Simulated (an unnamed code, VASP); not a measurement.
One calculation of ZrO2, two programs

```xyz
12
Lattice="5.1844 0.0000 0.0000 0.0000 5.0671 0.0000 0.0000 0.0000 5.0675" Properties=species:S:1:pos:R:3 pbc="T T T"
Zr   -0.0002    3.7169    3.7959
Zr    2.5920    1.1834    3.7959
Zr    5.1846    1.1834    1.2621
Zr    2.5924    3.7169    1.2621
O     1.0415    2.4501    2.5291
O     1.5507    4.9838    2.5289
O     4.1429   -0.0835    2.5289
O     3.6337    2.4502    2.5291
O     1.0415    4.9838   -0.0049
O     4.1429    2.4502   -0.0047
O     3.6337   -0.0835   -0.0049
O     1.5507    2.4501   -0.0047
```

Alike in both runs: functional PBEsol; k mesh 4 × 4 × 4; occupations gaussian, width 0.1 eV; no spin polarisation.

The unnamed code relaxed the structure, and its values are those at the end. VASP's run is a single point on that final structure, the one shown.

|  | VASP | unnamed code |
| --- | --- | --- |
| version | VASP 6.6.1 | unnamed code |
| potentials or method | VASP PAW PBE potentials, release 64 (Zr_sv, O) | scalar-relativistic, plane waves, PAW |
| plane-wave cutoff (eV) | 600 | 420 |
| valence electrons in the cell | 96 | 96 |

```csv
,VASP,unnamed code,unnamed code less VASP
gap on the k mesh at the Fermi level (eV),4.02,4.03,+0.013
least direct gap on the mesh (eV),4.12,4.13,+0.010
pressure (GPa),0.3,0.0,-0.31
rms of the force components (eV/Å),0.014,0.001,-0.0136
```

VASP's potentials were made for PBE, not for PBEsol, and the unnamed code warns of the same on its side.

Cost of the runs:

- unnamed code: 13 s of wall time on 8 threads of an Intel Xeon Platinum 8488C (Sapphire Rapids), started by `dft run input.yaml --threads 8 --pin off --max-ram 22528MiB --backend cpu --events-out ev --progress --plain --runs-dir out`.

Each run was timed once on a shared host, so it is rough. The unnamed code's time covers its whole relaxation, of 7 steps. The unnamed code was a development build. These times show the scale of the cost.
